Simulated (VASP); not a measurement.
# Mo: single point with PBE+D3(BJ)

Crystal: Mo.

```
Mo
1.0
    -1.56630    1.56630    1.56630
     1.56630   -1.56630    1.56630
     1.56630    1.56630   -1.56630
Mo
1
Cartesian
  0.0000 0.0000 0.0000
```

* Program: VASP 6.6.1
* Task: single point
* Functional: PBE
* Dispersion: D3(BJ)
* Potentials or basis: VASP PAW PBE potentials, release 64 (Mo_sv)
* Cutoff: 500 eV
* k mesh: 8 × 8 × 8
* Occupations: gaussian, width 0.1 eV
* Spin: no spin polarisation

```json
{
  "Pressure": "0.6 GPa",
  "Band gap on the k mesh": "zero (bands 7 and 8 overlap by 5.47 eV)",
  "Dispersion energy per atom": "-0.727 eV"
}
```

Levels at points of the mesh, in eV from the Fermi level:
```csv
k point,band 5,band 6,band 7,band 8,band 9,band 10
"(0.00, 0.00, 0.00)",-7.17,-1.28,-1.28,-1.28,1.81,1.81
"(0.50, 0.00, 0.00)",-5.31,-3.37,1.81,1.85,2.49,4.98
"(0.50, 0.50, 0.50)",-5.45,-5.45,4.19,4.19,4.19,9.31
```

It took 4.7 s on 1 thread of Intel(R) Xeon(R) Platinum 8259CL CPU @ 2.50GHz (Skylake/Cascade Lake) (shared host), peak memory 0.13 GiB.
